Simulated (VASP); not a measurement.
# CdO (Fm-3m) in VASP: a series of runs

CdO is run at these levels: PBE, RPBE+D3(BJ), revPBE+D4; tasks: single point.

Everything below comes from runs of VASP 6.6.1. Logs are shortened: lines on timing, memory, paths and dates and some standing lists are left out, and cuts for length are marked.

**1. The cell of the first run**

It takes space group Fm-3m (No. 225, cubic). The conventional cell has a = 4.699 Å, b = 4.699 Å, c = 4.699 Å, α = 90.00°, β = 90.00°, γ = 90.00°. Cd (site symmetry m-3m) has 6 O at 2.35 Å within 3.1 Å. Within 3.1 Å of O (site symmetry m-3m) lie 6 Cd at 2.35 Å.

**2. Single point, PBE**

INCAR

```
  PREC = Accurate
  ENCUT = 600
  EDIFF = 1E-6
  ISMEAR = -1
  SIGMA = 0.04
  LREAL = F
  LASPH = T
  NELM = 120
  ALGO = Normal
  ISIF = 2
  LWAVE = F
  LCHARG = T
  GGA = PE
  LELF = T
  LVHAR = T
  NBANDS = 16
  GGA_COMPAT = F
```

KPOINTS

```
regular mesh
0
Gamma
  4 4 4
```

POSCAR

```
CdO
1.0
    0.0000000000      2.3495000000      2.3495000000
    2.3495000000      0.0000000000      2.3495000000
    2.3495000000      2.3495000000      0.0000000000
Cd O
1 1
Direct
    0.0000000000      0.0000000000      0.0000000000
    0.5000000000      0.5000000000      0.5000000000
```

Potentials or basis: VASP PAW PBE potentials, release 64 (Cd, O).

Started as:

```sh
> cat potpaw_PBE.64/Cd/POTCAR potpaw_PBE.64/O/POTCAR > POTCAR
> mpirun -np 1 vasp_std > vasp.out
```

OUTCAR:

```text
PREC = Accurate
   ENCUT = 600
   EDIFF = 1E-6
   ISMEAR = -1
   LREAL = F
   LASPH = T
   NELM = 120
   ISIF = 2
   GGA = PE

 ion  position               nearest neighbor table
   1  0.000  0.000  0.000-   2 2.35   2 2.35   2 2.35   2 2.35   2 2.35   2 2.35
   2  0.500  0.500  0.500-   1 2.35   1 2.35   1 2.35   1 2.35   1 2.35   1 2.35

  LATTYP: Found a face centered cubic cell.
 ALAT       =     4.6990000000

  Lattice vectors:

 A1 = (   0.0000000000,   2.3495000000,   2.3495000000)
 A2 = (   2.3495000000,   0.0000000000,   2.3495000000)
 A3 = (   2.3495000000,   2.3495000000,   0.0000000000)

Analysis of symmetry for initial positions (statically):
=====================================================================
 Subroutine PRICEL returns:
 Original cell was already a primitive cell.

 Routine SETGRP: Setting up the symmetry group for a
 face centered cubic supercell.

 Subroutine GETGRP returns: Found 48 space group operations
 (whereof 48 operations were pure point group operations)
 out of a pool of 48 trial point group operations.

The static configuration has the point symmetry O_h .

Analysis of symmetry for dynamics (positions and initial velocities):
=====================================================================
 Subroutine PRICEL returns:
 Original cell was already a primitive cell.

 Routine SETGRP: Setting up the symmetry group for a
 face centered cubic supercell.

 Subroutine GETGRP returns: Found 48 space group operations
 (whereof 48 operations were pure point group operations)
 out of a pool of 48 trial point group operations.

The dynamic configuration has the point symmetry O_h .

 Subroutine INISYM returns: Found 48 space group operations
 (whereof 48 operations are pure point group operations),
 and found     1 'primitive' translations

----------------------------------------------------------------------------------------

                                     Primitive cell

  volume of cell :      25.9392

  direct lattice vectors                    reciprocal lattice vectors
     0.000000000  2.349500000  2.349500000    -0.212811236  0.212811236  0.212811236
     2.349500000  0.000000000  2.349500000     0.212811236 -0.212811236  0.212811236
     2.349500000  2.349500000  0.000000000     0.212811236  0.212811236 -0.212811236

  length of vectors
     3.322694765  3.322694765  3.322694765     0.368599874  0.368599874  0.368599874

  position of ions in fractional coordinates (direct lattice)
     0.000000000  0.000000000  0.000000000
     0.500000000  0.500000000  0.500000000

  ion indices of the primitive-cell ions
   primitive index   ion index
                 1           1
                 2           2

----------------------------------------------------------------------------------------

 KPOINTS: regular mesh

Automatic generation of k-mesh.
 Grid dimensions read from file:
 generate k-points for:    4    4    4

 Generating k-lattice:

  Cartesian coordinates                     Fractional coordinates (reciprocal lattice)
    -0.053202809  0.053202809  0.053202809     0.250000000  0.000000000  0.000000000
     0.053202809 -0.053202809  0.053202809     0.000000000  0.250000000  0.000000000
     0.053202809  0.053202809 -0.053202809     0.000000000  0.000000000  0.250000000

  Length of vectors
     0.092149968  0.092149968  0.092149968

  Shift w.r.t. Gamma in fractional coordinates (k-lattice)
     0.000000000  0.000000000  0.000000000

 Subroutine IBZKPT returns following result:
 ===========================================

 Found      8 irreducible k-points:

 Following reciprocal coordinates:
            Coordinates               Weight
  0.000000  0.000000  0.000000      1.000000
  0.250000  0.000000  0.000000      8.000000
  0.500000  0.000000  0.000000      4.000000
  0.250000  0.250000  0.000000      6.000000
  0.500000  0.250000  0.000000     24.000000
 -0.250000  0.250000  0.000000     12.000000
  0.500000  0.500000  0.000000      3.000000
 -0.250000  0.500000  0.250000      6.000000
   k-points           NKPTS =      8   k-points in BZ     NKDIM =      8   number of bands    NBANDS=     16
   number of dos      NEDOS =    301   number of ions     NIONS =      2
   total plane-waves  NPLWV =  21952
   dimension x,y,z NGX =    28 NGY =   28 NGZ =   28
   dimension x,y,z NGXF=    56 NGYF=   56 NGZF=   56
   ions per type =               1   1
   NGX,Y,Z   is equivalent  to a cutoff of  14.01, 14.01, 14.01 a.u.
   NGXF,Y,Z  is equivalent  to a cutoff of  28.02, 28.02, 28.02 a.u.
 SYSTEM =  unknown system
   PREC   = accura    normal or accurate (medium, high low for compatibility)
   ISTART =      0    job   : 0-new  1-cont  2-samecut
   ICHARG =      2    charge: 1-file 2-atom 10-const
   ISPIN  =      1    spin polarized calculation?
   LNONCOLLINEAR =      F non collinear calculations
   LSORBIT =      F    spin-orbit coupling
   LASPH  =      T    aspherical Exc in radial PAW
   ENCUT  =  600.0 eV  44.10 Ry    6.64 a.u.   6.64  6.64  6.64*2*pi/ulx,y,z
   NELM   =    120;   NELMIN=  2; NELMDL= -5     # of ELM steps
   EDIFF  = 0.1E-05   stopping-criterion for ELM
   LREAL  =      F    real-space projection
   EDIFFG = 0.1E-04   stopping-criterion for IOM
   NSW    =      0    number of steps for IOM
   IBRION =     -1    ionic relax: 0-MD 1-quasi-New 2-CG
   NFREE  =      0    steps in history (QN), initial steepest desc. (CG)
   ISIF   =      2    stress and relaxation
   ISYM   =      2    0-nonsym 1-usesym 2-fastsym
   POTIM  = 0.5000    time-step for ionic-motion
   TEBEG  =    0.0;   TEEND  =   0.0 temperature during run
   PSTRESS=    0.0 pullay stress
   NELECT =      18.0000    total number of electrons
   NUPDOWN=      -1.0000    fix difference up-down
   EMIN   =  10.00;   EMAX   =-10.00  energy-range for DOS
   EFERMI =   0.00;   METHOD = LEGACY
   ISMEAR =    -1;   SIGMA  =   0.04  broadening in eV -4-tet -1-fermi 0-gaus
   EFERMI_NEDOS =   21; number of points for ismear=-14 and -15
   IALGO  =     38    algorithm
   IMIX   =      4    mixing-type and parameters
     AMIX     =   0.40;   BMIX     =  1.00
     AMIX_MAG =   1.60;   BMIX_MAG =  1.00
  volume/ion in A,a.u.               =      12.97        87.52
  Fermi-wavevector in a.u.,A,eV,Ry     =   1.449373  2.738918 28.581522  2.100683
  Thomas-Fermi vector in A             =   2.567107
   LORBIT       =      0    0 simple, 1 ext, 2 COOP (PROOUT), +10 PAW based schemes
   GGA     = PE    functional components
   LHFCALC =     F    Hartree Fock is set to
   AEXX    =    0.0000 exact exchange contribution
   IVDW    =     0    specifies the selected vdW correction
   LEPSILON=     F    determine dielectric tensor
   LRPA    =     F    only Hartree local field effects (RPA)
 non-spin polarized calculation
  energy-cutoff  :      600.00
  volume of cell :       25.94
 maximum number of plane-waves:       893
 NGX is ok and might be reduce to    28
   NGX = 13   NGY = 13   NGZ = 13

 number of electron      18.0000002 magnetization

 Free energy of the ion-electron system (eV)
  ---------------------------------------------------
  ext. energy  EPLUGINS =         0.00000000
  ---------------------------------------------------
  free energy    TOTEN  =        -7.67840932 eV

  energy without entropy =       -7.67416796  energy(sigma->0) =       -7.67628864

 E-fermi :   2.1175     XC(G=0): -11.7009

 val. band max:        2.0349089700   @ k =   0.5000   0.0000   0.0000
 cond. band min:       4.6572241888   @ k =   0.2500   0.0000   0.0000
 fundamental gap:      2.6223152187
 Fermi energy:         2.1175461897

 k-point     1 :       0.0000    0.0000    0.0000
  band No.  band energies     occupation
      1     -15.3309      2.00000
      2      -4.6771      2.00000
      3      -4.6771      2.00000
      4      -4.6771      2.00000
      5      -4.3720      2.00000
      6      -4.3720      2.00000
[... 8 lines left out ...]
     15      20.2231      0.00000
     16      20.2231      0.00000

 k-point     2 :       0.2500    0.0000    0.0000
  band No.  band energies     occupation
      1     -14.9548      2.00000
      2      -5.0047      2.00000
      3      -4.8953      2.00000
      4      -4.8953      2.00000
      5      -4.3707      2.00000
      6      -4.3707      2.00000
[... 8 lines left out ...]
     15      21.5724      0.00000
     16      21.5724      0.00000

 k-point     3 :       0.5000    0.0000    0.0000
  band No.  band energies     occupation
      1     -14.5345      2.00000
      2      -5.6284      2.00000
      3      -5.2683      2.00000
      4      -5.2683      2.00000
      5      -4.1237      2.00000
      6      -4.1237      2.00000
[... 8 lines left out ...]
     15      23.2932      0.00000
     16      24.0798      0.00000

 k-point     4 :       0.2500    0.2500    0.0000
  band No.  band energies     occupation
      1     -14.9183      2.00000
      2      -5.0137      2.00000
      3      -4.9100      2.00000
      4      -4.4288      2.00000
      5      -4.4288      2.00000
      6      -4.2398      2.00000
[... 8 lines left out ...]
     15      25.3616      0.00000
     16      26.1127      0.00000

 k-point     5 :       0.5000    0.2500    0.0000
  band No.  band energies     occupation
      1     -14.6138      2.00000
      2      -5.1257      2.00000
      3      -4.8506      2.00000
      4      -4.7747      2.00000
      5      -4.1894      2.00000
      6      -4.0651      2.00000
[... 8 lines left out ...]
     15      24.5945      0.00000
     16      25.5608      0.00000

 k-point     6 :      -0.2500    0.2500    0.0000
  band No.  band energies     occupation
      1     -14.6469      2.00000
      2      -5.2732      2.00000
      3      -5.0883      2.00000
      4      -4.8673      2.00000
      5      -4.3102      2.00000
      6      -4.0496      2.00000
[... 8 lines left out ...]
     15      21.7209      0.00000
     16      22.9461      0.00000

 k-point     7 :       0.5000    0.5000    0.0000
  band No.  band energies     occupation
      1     -14.6872      2.00000
      2      -5.1364      2.00000
      3      -4.1051      2.00000
      4      -3.9850      2.00000
      5      -3.9850      2.00000
      6      -3.6727      2.00000
[... 8 lines left out ...]
     15      25.1595      0.00000
     16      27.9507      0.00000

 k-point     8 :      -0.2500    0.5000    0.2500
  band No.  band energies     occupation
      1     -14.5835      2.00000
      2      -4.8654      2.00000
      3      -4.8046      2.00000
      4      -4.8046      2.00000
      5      -3.9848      2.00000
      6      -3.7776      2.00000
[... 8 lines left out ...]
     15      20.7951      0.00000
     16      27.7591      0.00000

------------------------ aborting loop because EDIFF is reached ----------------------------------------

  FORCE on cell =-STRESS in cart. coord.  units (eV):
  Direction    XX          YY          ZZ          XY          YZ          ZX
  --------------------------------------------------------------------------------------
  -------------------------------------------------------------------------------------
  Total        1.2399137      1.2399137      1.2399137      0.0000000      0.0000000      0.0000000
  in kB       76.5853518     76.5853518     76.5853518      0.0000000      0.0000000      0.0000000
  external PRESSURE =      76.5853518 kB  Pullay stress =       0.0000000 kB

 VOLUME and BASIS-vectors are now :
 -----------------------------------------------------------------------------
  energy-cutoff  :      600.00
  volume of cell :       25.94
      direct lattice vectors                 reciprocal lattice vectors
     0.000000000  2.349500000  2.349500000    -0.212811236  0.212811236  0.212811236
     2.349500000  0.000000000  2.349500000     0.212811236 -0.212811236  0.212811236
     2.349500000  2.349500000  0.000000000     0.212811236  0.212811236 -0.212811236

 POSITION                                       TOTAL-FORCE (eV/Angst)
 -----------------------------------------------------------------------------------
      0.00000      0.00000      0.00000         0.000000      0.000000      0.000000
      2.34950      2.34950      2.34950        -0.000000     -0.000000     -0.000000
 -----------------------------------------------------------------------------------
    total drift:                                0.000000      0.000000      0.000000

  FREE ENERGIE OF THE ION-ELECTRON SYSTEM (eV)
  ---------------------------------------------------
  free  energy   TOTEN  =        -7.6784093164 eV

  energy  without entropy=       -7.6741679619  energy(sigma->0) =       -7.67628864
```

It used 4.8 s of CPU time on 1 thread of AMD EPYC 9R14 (Zen 4), with other jobs on the host.

Results:

```
Free energy            : -7.6784 eV
Pressure               : 7.7 GPa
Band gap on the k mesh : zero (bands 9 and 10 overlap by 0.43 eV)
```

Caveat: the k points lie up to 0.58 Å⁻¹ apart; semilocal functionals underestimate gaps, so a narrow gap can read as zero.

(Part 1 of 2 ends here.)
